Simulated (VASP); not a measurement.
# Te (P3_121) in VASP: single point with PBEsol

Aim: the single point of Te with PBEsol.

Program: VASP 6.6.1. These are calculated values, not measurements. Logs are shortened: lines on timing, memory, paths and dates and some standing lists are left out, and cuts for length are marked.

## (1) The cell of the first run

It takes space group P3_121 (No. 152, trigonal). The conventional cell has a = 4.317 Å, b = 4.317 Å, c = 5.956 Å, α = 90.00°, β = 90.00°, γ = 120.00°. Within 3.8 Å of Te (site symmetry 2) lie 6 Te at 2.91 to 3.35 Å.

## (2) Single point, PBEsol

Input file INCAR:

```
SYSTEM = Te
  PREC = Accurate
  ENCUT = 500
  EDIFF = 1E-6
  ISMEAR = -1
  SIGMA = 0.05
  LREAL = .FALSE.
  LASPH = .TRUE.
  NELM = 120
  ALGO = Normal
  ISIF = 2
  LWAVE = .FALSE.
  LCHARG = .FALSE.
  GGA = PS
  NBANDS = 16
  GGA_COMPAT = .FALSE.
```

Input file KPOINTS:

```
regular mesh
0
G
  9 9 6
  0 0 0
```

Input file POSCAR:

```
Te
1.0
    4.3169774864      0.0000000000      0.0000000000
   -2.1584887432      3.7386121708      0.0000000000
    0.0000000000      0.0000000000      5.9564038022
Te
3
Direct
    0.2839420258      0.0000000000      0.3333333333
    0.0000000000      0.2839420258      0.6666666667
    0.7160579742      0.7160579742      0.0000000000
```

Potentials or basis: VASP PAW PBE potentials, release 64 (Te).

Command:

```bash
$ cat potpaw_PBE.64/Te/POTCAR > POTCAR
$ mpirun -np 1 vasp_std > vasp.out
```

OUTCAR:

```text
SYSTEM = Te
   PREC = Accurate
   ENCUT = 500
   EDIFF = 1E-6
   ISMEAR = -1
   LREAL = .FALSE.
   LASPH = .TRUE.
   NELM = 120
   ISIF = 2
   GGA = PS

 ion  position               nearest neighbor table
   1  0.284  0.000  0.333-   3 2.91   2 2.91   3 3.35   3 3.35   2 3.35   2 3.35
   2  0.000  0.284  0.667-   3 2.91   1 2.91   3 3.35   3 3.35   1 3.35   1 3.35
   3  0.716  0.716  0.000-   1 2.91   2 2.91   1 3.35   2 3.35   2 3.35   1 3.35

  LATTYP: Found a hexagonal cell.
 ALAT       =     4.3169774864
 C/A-ratio  =     1.3797625355

  Lattice vectors:

 A1 = (   4.3169774864,   0.0000000000,   0.0000000000)
 A2 = (  -2.1584887432,   3.7386121708,   0.0000000000)
 A3 = (   0.0000000000,   0.0000000000,   5.9564038022)

Analysis of symmetry for initial positions (statically):
=====================================================================
 Subroutine PRICEL returns:
 Original cell was already a primitive cell.

 Routine SETGRP: Setting up the symmetry group for a
 hexagonal supercell.

 Subroutine GETGRP returns: Found  6 space group operations
 (whereof  2 operations were pure point group operations)
 out of a pool of 24 trial point group operations.

The static configuration has the point symmetry C_2 .
 The point group associated with its full space group is D_3 .

Analysis of symmetry for dynamics (positions and initial velocities):
=====================================================================
 Subroutine PRICEL returns:
 Original cell was already a primitive cell.

 Routine SETGRP: Setting up the symmetry group for a
 hexagonal supercell.

 Subroutine GETGRP returns: Found  6 space group operations
 (whereof  2 operations were pure point group operations)
 out of a pool of 24 trial point group operations.

The dynamic configuration has the point symmetry C_2 .
 The point group associated with its full space group is D_3 .

 Subroutine INISYM returns: Found  6 space group operations
 (whereof  2 operations are pure point group operations),
 and found     1 'primitive' translations

----------------------------------------------------------------------------------------

                                     Primitive cell

  volume of cell :      96.1334

  direct lattice vectors                    reciprocal lattice vectors
[... 87 lines left out ...]
   ENCUT  =  500.0 eV  36.75 Ry    6.06 a.u.   7.87  7.87 10.86*2*pi/ulx,y,z
   NELM   =    120;   NELMIN=  2; NELMDL= -5     # of ELM steps
   EDIFF  = 0.1E-05   stopping-criterion for ELM
   LREAL  =      F    real-space projection
   EDIFFG = 0.1E-04   stopping-criterion for IOM
   NSW    =      0    number of steps for IOM
   IBRION =     -1    ionic relax: 0-MD 1-quasi-New 2-CG
   NFREE  =      0    steps in history (QN), initial steepest desc. (CG)
   ISIF   =      2    stress and relaxation
   ISYM   =      2    0-nonsym 1-usesym 2-fastsym
   POTIM  = 0.5000    time-step for ionic-motion
   TEBEG  =    0.0;   TEEND  =   0.0 temperature during run
   PSTRESS=    0.0 pullay stress
   NELECT =      18.0000    total number of electrons
   NUPDOWN=      -1.0000    fix difference up-down
   EMIN   =  10.00;   EMAX   =-10.00  energy-range for DOS
   EFERMI =   0.00;   METHOD = LEGACY
   ISMEAR =    -1;   SIGMA  =   0.05  broadening in eV -4-tet -1-fermi 0-gaus
   EFERMI_NEDOS =   21; number of points for ismear=-14 and -15
   IALGO  =     38    algorithm
   IMIX   =      4    mixing-type and parameters
     AMIX     =   0.40;   BMIX     =  1.00
     AMIX_MAG =   1.60;   BMIX_MAG =  1.00
  volume/ion in A,a.u.               =      32.04       216.25
  Fermi-wavevector in a.u.,A,eV,Ry     =   0.936571  1.769863 11.934568  0.877166
  Thomas-Fermi vector in A             =   2.063594
   LORBIT       =      0    0 simple, 1 ext, 2 COOP (PROOUT), +10 PAW based schemes
   GGA     = PS    functional components
   LHFCALC =     F    Hartree Fock is set to
   AEXX    =    0.0000 exact exchange contribution
   IVDW    =     0    specifies the selected vdW correction
   LEPSILON=     F    determine dielectric tensor
   LRPA    =     F    only Hartree local field effects (RPA)
 non-spin polarized calculation
  energy-cutoff  :      500.00
  volume of cell :       96.13
 maximum number of plane-waves:      2462
   NGX = 15   NGY = 15   NGZ = 21

 number of electron      17.9999998 magnetization

 Free energy of the ion-electron system (eV)
  ---------------------------------------------------
  ext. energy  EPLUGINS =         0.00000000
  ---------------------------------------------------
  free energy    TOTEN  =       -10.58061047 eV

  energy without entropy =      -10.57954076  energy(sigma->0) =      -10.58007562

 E-fermi :   6.6057     XC(G=0):  -9.5014

 val. band max:        6.5764186473   @ k =   0.3333   0.3333   0.5000
 cond. band min:       6.8108000176   @ k =   0.0000   0.2222   0.1667
 fundamental gap:      0.2343813702
 Fermi energy:         6.6056986151

 k-point     1 :       0.0000    0.0000    0.0000
  band No.  band energies     occupation
      1      -7.3596      2.00000
      2      -3.9657      2.00000
      3      -3.9657      2.00000
      4       3.6122      2.00000
      5       3.9619      2.00000
      6       3.9619      2.00000
[... 433 lines left out ...]
      3      -3.2944      2.00000
      4       1.4165      2.00000
      5       2.0591      2.00000
      6       3.0795      2.00000
[... 8 lines left out ...]
     15      13.6173      0.00000
     16      14.4705      0.00000

 [... further k-points ...]

------------------------ aborting loop because EDIFF is reached ----------------------------------------

  FORCE on cell =-STRESS in cart. coord.  units (eV):
  Direction    XX          YY          ZZ          XY          YZ          ZX
  --------------------------------------------------------------------------------------
  -------------------------------------------------------------------------------------
  Total        0.0291835      0.0291835      0.0682474     -0.0000000      0.0000000     -0.0000000
  in kB        0.4863782      0.4863782      1.1374233     -0.0000000      0.0000000     -0.0000000
  external PRESSURE =       0.7033932 kB  Pullay stress =       0.0000000 kB

 VOLUME and BASIS-vectors are now :
 -----------------------------------------------------------------------------
  energy-cutoff  :      500.00
  volume of cell :       96.13
      direct lattice vectors                 reciprocal lattice vectors
     4.316977486  0.000000000  0.000000000     0.231643552  0.133739467  0.000000000
    -2.158488743  3.738612171  0.000000000     0.000000000  0.267478935  0.000000000
     0.000000000  0.000000000  5.956403802     0.000000000  0.000000000  0.167886536

 POSITION                                       TOTAL-FORCE (eV/Angst)
 -----------------------------------------------------------------------------------
      1.22577      0.00000      1.98547         0.015476      0.000000      0.000000
     -0.61289      1.06155      3.97094        -0.007738      0.013402      0.000000
      1.54560      2.67706      0.00000        -0.007738     -0.013402      0.000000
 -----------------------------------------------------------------------------------
    total drift:                                0.000000     -0.000000      0.000000

  FREE ENERGIE OF THE ION-ELECTRON SYSTEM (eV)
  ---------------------------------------------------
  free  energy   TOTEN  =       -10.5806104722 eV

  energy  without entropy=      -10.5795407609  energy(sigma->0) =      -10.58007562
```

stdout:

```text
POSCAR found type information on POSCAR Te
 POSCAR found :  1 types and       3 ions
 scaLAPACK will be used
 -----------------------------------------------------------------------------
|                                                                             |
|                                                                             |
|     You enforced a specific xc type in the INCAR file but a different       |
|     I HOPE YOU KNOW WHAT YOU ARE DOING!                                     |
|                                                                             |
 -----------------------------------------------------------------------------

 LDA part: xc-table for (Slater+PW92), standard interpolation
 POSCAR, INCAR and KPOINTS ok, starting setup
 FFT: planning ... GRIDC
 FFT: planning ... GRID_SOFT
 FFT: planning ... GRID
 WAVECAR not read
 entering main loop
```

Run time: 61 s. Hardware: 1 thread of Intel Xeon (Emerald Rapids), shared host; peak memory 0.25 GiB.

Results:

| Property | Result |
| --- | --- |
| Free energy | -10.5806 eV |
| Pressure | 0.1 GPa |
| Largest force | 0.015 eV/Å |
| Band gap on the k mesh | zero (filled and empty bands touch) |

Forces on the atoms (eV/Å):
```
Te   0.015  0.000  0.000
Te  -0.008  0.013  0.000
Te  -0.008 -0.013  0.000
```

Levels at points of the mesh, in eV from the Fermi level:
```
           k point  band 7  band 8  band 9  band 10  band 11  band 12
(0.00, 0.00, 0.00)   -1.82   -1.82   -1.17     0.96     0.96     1.64
(0.00, 0.00, 0.50)   -1.32   -0.90   -0.90     0.21     0.27     0.27
```

Caveat: the PAW data sets were made with another functional, which shifts forces and pressure a little; spin-orbit coupling is left out, which moves the levels of the heavy elements.

The gap in the log of VASP goes by the Fermi energy; the results here count the filled bands.